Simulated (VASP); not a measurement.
# SiC (R3m) in VASP: notebook

The runs below take SiC through single point, with r2SCAN.

Program: VASP 6.6.1. These are calculated values, not measurements. Logs are shortened: lines on timing, memory, paths and dates and some standing lists are left out, and cuts for length are marked.

## Step 1: The cell of the first run

It takes space group R3m (No. 160, trigonal). Conventional cell: a = 3.078 Å, b = 3.078 Å, c = 30.230 Å, α = 90.00°, β = 90.00°, γ = 120.00°. Within 2.5 Å of Si (site symmetry 3m) lie 4 C at 1.89 Å. Within 2.6 Å of Si (site symmetry 3m) lie 6 C at 1.89 to 2.60 Å and 1 Si at 2.52 Å. Si (site symmetry 3m) has 4 C at 1.88 to 1.89 Å within 2.5 Å. Si (site symmetry 3m) has 4 C at 1.88 to 1.89 Å and 1 Si at 2.52 Å within 2.6 Å. Within 2.5 Å of C (site symmetry 3m) lie 4 Si at 1.88 to 1.89 Å. C (site symmetry 3m) has 6 Si at 1.88 to 2.60 Å within 2.6 Å. C (site symmetry 3m) has 4 Si at 1.89 Å within 2.5 Å. Within 2.5 Å of C (site symmetry 3m) lie 4 Si at 1.89 Å.

## Step 2: Single point, r2SCAN (the part above a cut slid along it)

The input, POSCAR:

```
SiC
1.0
   -1.5387796673     -2.6652445653      0.0000000000
    1.5387796672     -2.6652445654      0.0000000000
    0.0000000000     -1.7766520273     10.0767691650
Si C
4 4
Direct
    0.1353405948      0.1353405948      0.5940376193
    0.6353239282      0.6353239282      0.0940376193
   -0.1146862575     -0.1146862575      0.3440931819
   -0.2813362575     -0.2813362575      0.8440931819
    0.1980121987      0.1980121987      0.4060040042
    0.3646955321      0.3646955321      0.9060040042
    0.9477838240     -0.0522161760      0.1566641945
    0.7811338240     -0.2188661760      0.6566641945
```

The input, INCAR.step1:

```
SYSTEM = SiC
ALGO = Normal ; EDIFF = 1E-4
ENCUT = 520 ; GGA = PE
ISMEAR = 0 ; LASPH = .TRUE.
LCHARG = .FALSE. ; LREAL = .FALSE.
LWAVE = .TRUE. ; NBANDS = 26
NELM = 60 ; PREC = Accurate
SIGMA = 0.05
```

The input, INCAR.step2:

```
SYSTEM = SiC
ALGO = Normal ; EDIFF = 1E-6
ENCUT = 520 ; ISIF = 2
ISMEAR = 0 ; ISTART = 1
LASPH = .TRUE. ; LCHARG = .TRUE.
LELF = .TRUE. ; LMIXTAU = .TRUE.
LREAL = .FALSE. ; LVHAR = .TRUE.
LWAVE = .FALSE. ; METAGGA = R2SCAN
NBANDS = 26 ; NELM = 60
PREC = Accurate ; SIGMA = 0.05
```

The input, KPOINTS:

```
k-points
0
G
  8 8 3
  0 0 0
```

Potentials or basis: VASP PAW PBE potentials, release 64 (Si, C).

Launch:

```console
$ cat potpaw_PBE.64/Si/POTCAR potpaw_PBE.64/C/POTCAR > POTCAR
$ cp INCAR.step1 INCAR
$ mpirun -np 1 vasp_std > vasp.out
$ cp INCAR.step2 INCAR
$ mpirun -np 1 vasp_std > vasp.out
```

OUTCAR:

```text
SYSTEM = SiC
   EDIFF = 1E-6
   ENCUT = 520
   ISIF = 2
   ISMEAR = 0
   ISTART = 1
   LASPH = .TRUE.
   LREAL = .FALSE.
   METAGGA = R2SCAN
   NELM = 60
   PREC = Accurate

 ion  position               nearest neighbor table
   1  0.135  0.135  0.594-   8 1.89   8 1.89   8 1.89   5 1.89   3 3.08   3 3.08   3 3.08   4 3.08
                             4 3.08   4 3.08
   2  0.635  0.635  0.094-   7 1.89   7 1.89   7 1.89   4 2.52   6 2.60   6 2.60   6 2.60   3 3.08
                             3 3.08   3 3.08
   3  0.885  0.885  0.344-   5 1.88   5 1.88   5 1.88   7 1.89   1 3.08   1 3.08   1 3.08   2 3.08
                             2 3.08   2 3.08
   4  0.719  0.719  0.844-   6 1.88   6 1.88   6 1.88   8 1.89   2 2.52   1 3.08   1 3.08   1 3.08

   5  0.198  0.198  0.406-   3 1.88   3 1.88   3 1.88   1 1.89
   6  0.365  0.365  0.906-   4 1.88   4 1.88   4 1.88   2 2.60   2 2.60   2 2.60
   7  0.948  0.948  0.157-   2 1.89   2 1.89   2 1.89   3 1.89
   8  0.781  0.781  0.657-   1 1.89   1 1.89   1 1.89   4 1.89

  LATTYP: Found a base centered monoclinic cell.
 ALAT       =     5.3304891307
 B/A-ratio  =     0.5773502692
 C/A-ratio  =     1.9195598258
 COS(beta)  =    -0.1736335568

  Lattice vectors:

 A1 = (   1.5387796673,   2.6652445653,   0.0000000000)
 A2 = (  -1.5387796672,   2.6652445654,   0.0000000000)
 A3 = (   0.0000000000,  -1.7766520273,  10.0767691650)

Analysis of symmetry for initial positions (statically):
=====================================================================
 Subroutine PRICEL returns:
 Original cell was already a primitive cell.

 Routine SETGRP: Setting up the symmetry group for a
 base centered monoclinic supercell.

 Subroutine GETGRP returns: Found  2 space group operations
 (whereof  2 operations were pure point group operations)
 out of a pool of  4 trial point group operations.

The static configuration has the point symmetry C_1h.

Analysis of symmetry for dynamics (positions and initial velocities):
=====================================================================
 Subroutine PRICEL returns:
 Original cell was already a primitive cell.

 Routine SETGRP: Setting up the symmetry group for a
 base centered monoclinic supercell.

 Subroutine GETGRP returns: Found  2 space group operations
 (whereof  2 operations were pure point group operations)
 out of a pool of  4 trial point group operations.

The dynamic configuration has the point symmetry C_1h.

 Subroutine INISYM returns: Found  2 space group operations
 (whereof  2 operations are pure point group operations),
 and found     1 'primitive' translations

----------------------------------------------------------------------------------------

                                     Primitive cell

  volume of cell :      82.6542

  direct lattice vectors                    reciprocal lattice vectors
    -1.538779667 -2.665244565  0.000000000    -0.324932809 -0.187600045 -0.033076078
     1.538779667 -2.665244565  0.000000000     0.324932809 -0.187600045 -0.033076078
     0.000000000 -1.776652027 10.076769165     0.000000000  0.000000000  0.099238157

  length of vectors
     3.077559334  3.077559335 10.232192787     0.376655193  0.376655193  0.099238157

  position of ions in fractional coordinates (direct lattice)
     0.135340595  0.135340595  0.594037619
     0.635323928  0.635323928  0.094037619
     0.885313743  0.885313743  0.344093182
     0.718663742  0.718663742  0.844093182
     0.198012199  0.198012199  0.406004004
     0.364695532  0.364695532  0.906004004
     0.947783824  0.947783824  0.156664195
     0.781133824  0.781133824  0.656664195

  ion indices of the primitive-cell ions
   primitive index   ion index
                 1           1
                 2           2
                 3           3
                 4           4
                 5           5
                 6           6
                 7           7
                 8           8

[... 29 lines left out ...]
|                                                                             |
|     Your reciprocal lattice and k-lattice belong to different lattice       |
|     classes:                                                                |
|                                                                             |
|        The reciprocal lattice is rhombohedral (trigonal),                   |
|        whereas your k-lattice is base-centered monoclinic.                  |
|                                                                             |
|     Results are often still useful ...                                      |
|                                                                             |
 -----------------------------------------------------------------------------

 WARNING: IBZKPT: internal override: KBLOWUP is changed to .FALSE.
      ... skipping the blow-up phase ...

 Subroutine IBZKPT returns following result:
 ===========================================

 Found     57 irreducible k-points:

 Following reciprocal coordinates:
            Coordinates               Weight
  0.000000  0.000000  0.000000      1.000000
  0.125000  0.000000 -0.000000      4.000000
  0.250000  0.000000 -0.000000      4.000000
  0.375000  0.000000 -0.000000      4.000000
  0.500000  0.000000 -0.000000      2.000000
  0.125000  0.125000  0.000000      2.000000
[... 16 lines left out ...]
  0.125000  0.000000  0.333333      4.000000
  0.250000  0.000000  0.333333      4.000000
 [... further k-points ...]
   k-points           NKPTS =     57   k-points in BZ     NKDIM =     57   number of bands    NBANDS=     26
   number of dos      NEDOS =    301   number of ions     NIONS =      8
   total plane-waves  NPLWV =  46080
   dimension x,y,z NGX =    24 NGY =   24 NGZ =   80
   dimension x,y,z NGXF=    48 NGYF=   48 NGZF=  160
   ions per type =               4   4
   NGX,Y,Z   is equivalent  to a cutoff of  12.96, 12.96, 13.00 a.u.
   NGXF,Y,Z  is equivalent  to a cutoff of  25.93, 25.93, 26.00 a.u.
 SYSTEM =  SiC
   PREC   = accura    normal or accurate (medium, high low for compatibility)
   ISTART =      1    job   : 0-new  1-cont  2-samecut
   ICHARG =      0    charge: 1-file 2-atom 10-const
   ISPIN  =      1    spin polarized calculation?
   LNONCOLLINEAR =      F non collinear calculations
   LSORBIT =      F    spin-orbit coupling
   LASPH  =      T    aspherical Exc in radial PAW
   ENCUT  =  520.0 eV  38.22 Ry    6.18 a.u.   5.72  5.72 19.03*2*pi/ulx,y,z
   NELM   =     60;   NELMIN=  2; NELMDL=  0     # of ELM steps
   EDIFF  = 0.1E-05   stopping-criterion for ELM
   LREAL  =      F    real-space projection
   EDIFFG = 0.1E-04   stopping-criterion for IOM
   NSW    =      0    number of steps for IOM
   IBRION =     -1    ionic relax: 0-MD 1-quasi-New 2-CG
   NFREE  =      0    steps in history (QN), initial steepest desc. (CG)
   ISIF   =      2    stress and relaxation
   ISYM   =      2    0-nonsym 1-usesym 2-fastsym
   POTIM  = 0.5000    time-step for ionic-motion
   TEBEG  =    0.0;   TEEND  =   0.0 temperature during run
   PSTRESS=    0.0 pullay stress
   NELECT =      32.0000    total number of electrons
   NUPDOWN=      -1.0000    fix difference up-down
   EMIN   =  10.00;   EMAX   =-10.00  energy-range for DOS
   EFERMI =   0.00;   METHOD = LEGACY
   ISMEAR =     0;   SIGMA  =   0.05  broadening in eV -4-tet -1-fermi 0-gaus
   EFERMI_NEDOS =   21; number of points for ismear=-14 and -15
   IALGO  =     38    algorithm
   IMIX   =      4    mixing-type and parameters
     AMIX     =   0.40;   BMIX     =  1.00
     AMIX_MAG =   1.60;   BMIX_MAG =  1.00
  volume/ion in A,a.u.               =      10.33        69.72
  Fermi-wavevector in a.u.,A,eV,Ry     =   1.193172  2.254769 19.370077  1.423661
  Thomas-Fermi vector in A             =   2.329193
   LORBIT       =      0    0 simple, 1 ext, 2 COOP (PROOUT), +10 PAW based schemes
   METAGGA = R2SCAN    functional components
   LHFCALC =     F    Hartree Fock is set to
   AEXX    =    0.0000 exact exchange contribution
   IVDW    =     0    specifies the selected vdW correction
   LEPSILON=     F    determine dielectric tensor
   LRPA    =     F    only Hartree local field effects (RPA)
 non-spin polarized calculation
 Gauss-broadening in eV      SIGMA  =   0.05
  energy-cutoff  :      520.00
  volume of cell :       82.65
 maximum number of plane-waves:      2237
   NGX = 11   NGY = 11   NGZ = 39

 number of electron      32.0000001 magnetization

 Free energy of the ion-electron system (eV)
  ---------------------------------------------------
  ext. energy  EPLUGINS =         0.00000000
  ---------------------------------------------------
  free energy    TOTEN  =       -75.11171239 eV

  energy without entropy =      -75.11171239  energy(sigma->0) =      -75.11171239

 E-fermi :   8.6034     XC(G=0): -12.0040

 val. band max:        8.3705108544   @ k =   0.0000   0.0000   0.0000
 cond. band min:       8.9856417550   @ k =   0.5000   0.0000  -0.0000
 fundamental gap:      0.6151309006
 Fermi energy:         8.6034398566

 k-point     1 :       0.0000    0.0000    0.0000
  band No.  band energies     occupation
      1      -8.1791      2.00000
      2      -6.9699      2.00000
      3      -6.9099      2.00000
      4      -4.5629      2.00000
      5      -0.7107      2.00000
      6       3.4536      2.00000
[... 685 lines left out ...]
     25      17.5821      0.00000
     26      17.8343      0.00000

 [... further k-points ...]

------------------------ aborting loop because EDIFF is reached ----------------------------------------

  FORCE on cell =-STRESS in cart. coord.  units (eV):
  Direction    XX          YY          ZZ          XY          YZ          ZX
  --------------------------------------------------------------------------------------
  -------------------------------------------------------------------------------------
  Total       -2.8692806     -2.8707972      1.7736516      0.0000000     -0.0001571      0.0000000
  in kB      -55.6184390    -55.6478364     34.3806500      0.0000000     -0.0030450      0.0000000
  external PRESSURE =     -25.6285418 kB  Pullay stress =       0.0000000 kB

 VOLUME and BASIS-vectors are now :
 -----------------------------------------------------------------------------
  energy-cutoff  :      520.00
  volume of cell :       82.65
      direct lattice vectors                 reciprocal lattice vectors
    -1.538779667 -2.665244565  0.000000000    -0.324932809 -0.187600045 -0.033076078
     1.538779667 -2.665244565  0.000000000     0.324932809 -0.187600045 -0.033076078
     0.000000000 -1.776652027 10.076769165     0.000000000  0.000000000  0.099238157

 POSITION                                       TOTAL-FORCE (eV/Angst)
 -----------------------------------------------------------------------------------
     -0.00000     -1.77683      5.98598         0.000000      0.000079      0.084569
     -0.00000     -3.55366      0.94760         0.000000      0.000497      0.286753
     -0.00000     -5.33049      3.46735         0.000000     -0.000148      0.109897
     -0.00000     -5.33049      8.50573        -0.000000     -0.000280     -0.401742
     -0.00000     -1.77683      4.09121        -0.000000      0.000198     -0.040545
     -0.00000     -3.55366      9.12959         0.000000      0.000176      0.114510
     -0.00000     -5.33049      1.57867         0.000000     -0.000366      0.057025
     -0.00000     -5.33049      6.61705        -0.000000     -0.000156     -0.210466
 -----------------------------------------------------------------------------------
    total drift:                               -0.000000     -0.000023     -0.000476

  FREE ENERGIE OF THE ION-ELECTRON SYSTEM (eV)
  ---------------------------------------------------
  free  energy   TOTEN  =       -75.1117123880 eV

  energy  without entropy=      -75.1117123880  energy(sigma->0) =      -75.11171239
```

Wall time 5.6 min (1 thread of Intel Xeon Platinum 8259CL at 2.50GHz (Skylake/Cascade Lake), shared host); peak memory 0.26 GiB.

What came out:

| Property | Result |
| --- | --- |
| Free energy | -75.1117 eV |
| Pressure | -2.6 GPa |
| Largest force | 0.402 eV/Å |
| Band gap on the k mesh | 0.62 eV (least direct gap 1.59 eV) |

Forces in eV/Å, atoms in the order of the input:
```
Si   0.000  0.000  0.085
Si   0.000  0.000  0.287
Si   0.000  0.000  0.110
Si   0.000  0.000 -0.402
C    0.000  0.000 -0.041
C    0.000  0.000  0.115
C    0.000  0.000  0.057
C    0.000  0.000 -0.210
```

Caveat: the cell differs from its parent crystal (the part above a cut slid along it); the stress differs along the axes, from -6 to 3 GPa; semilocal functionals underestimate gaps, and a narrow one can read as zero; the PAW data sets were made with another functional, which shifts forces and pressure a little.

## Step 3: Single point, r2SCAN (the part above a cut slid along it)

The input, POSCAR:

```
SiC
1.0
   -1.5387796673     -2.6652445653      0.0000000000
    1.5387796672     -2.6652445654      0.0000000000
   -0.0000000001     -3.5538371034     10.0767691650
Si C
4 4
Direct
   -0.0627115475     -0.0627115475      0.5940376193
    0.6039717859      0.6039717859      0.0940376193
   -0.2294069244     -0.2294069244      0.3440931819
   -0.5627569244     -0.5627569244      0.8440931819
    0.0626504637      0.0626504637      0.4060040042
    0.0626337971      0.0626337971      0.9060040042
    0.8955519815     -0.1044480185      0.1566641945
    0.5622019815     -0.4377980185      0.6566641945
```

The input, INCAR.step1:

```
PREC = Accurate
ENCUT = 520
ISMEAR = 0
SIGMA = 0.05
LREAL = False
LASPH = True
NELM = 80
NBANDS = 26
GGA = PE
ALGO = Normal
EDIFF = 1E-4
LWAVE = True
LCHARG = False
```

The input, INCAR.step2:

```
PREC = Accurate
ENCUT = 520
EDIFF = 1E-6
ISMEAR = 0
SIGMA = 0.05
LREAL = False
LASPH = True
NELM = 80
ALGO = Normal
ISIF = 2
LWAVE = False
LCHARG = False
METAGGA = R2SCAN
LMIXTAU = True
NBANDS = 26
ISTART = 1
```

The input, KPOINTS:

```
Automatic mesh
0
Gamma
  8 8 3
```

Potentials or basis: VASP PAW PBE potentials, release 64 (Si, C).

Launch:

```console
$ cat potpaw_PBE.64/Si/POTCAR potpaw_PBE.64/C/POTCAR > POTCAR
$ cp INCAR.step1 INCAR
$ mpirun -np 1 vasp_std > vasp.out
$ cp INCAR.step2 INCAR
$ mpirun -np 1 vasp_std > vasp.out
```

Run time: 4.7 min. Hardware: 1 thread of Intel Xeon Platinum 8259CL at 2.50GHz (Skylake/Cascade Lake), shared host; peak memory 0.26 GiB.

It converged, with:

* Free energy: -73.9978 eV
* Pressure: 0.2 GPa
* Largest force: 1.638 eV/Å
* Band gap on the k mesh: 0.58 eV (least direct gap 0.92 eV)

Forces on the atoms (eV/Å):
```
Si   0.000  0.000  0.196
Si   0.000  0.000 -0.232
Si   0.000  0.000  0.699
Si   0.000  0.000 -0.131
C    0.000  0.000 -0.146
C    0.000  0.000 -1.638
C    0.000  0.000  1.605
C    0.000  0.000 -0.353
```

Stress tensor (GPa, compression positive):
```
-6.65  0.00  0.00
 0.00 -6.65 -0.01
 0.00 -0.01 14.01
```

Levels at points of the mesh, in eV from the valence-band top:
| k point | band 12 | band 13 | band 14 | band 15 | band 16 | band 17 | band 18 | band 19 | band 20 | band 21 |
| --- | --- | --- | --- | --- | --- | --- | --- | --- | --- | --- |
| (0.00, 0.00, 0.00) | -0.87 | -0.87 | -0.65 | -0.65 | -0.05 | 4.03 | 5.39 | 5.98 | 6.05 | 6.05 |
| (0.50, 0.00, 0.00) | -3.41 | -3.19 | -3.05 | -1.80 | -0.91 | 1.12 | 1.85 | 2.90 | 3.71 | 5.03 |
| (0.50, 0.50, 0.00) | -3.41 | -3.19 | -3.05 | -1.80 | -0.91 | 1.12 | 1.85 | 2.90 | 3.71 | 5.03 |

Caveat: the cell differs from its parent crystal (the part above a cut slid along it); the stress differs along the axes, from -7 to 14 GPa; semilocal functionals underestimate gaps, and a narrow one can read as zero; the PAW data sets were made with another functional, which shifts forces and pressure a little. A k mesh can miss the band edges.
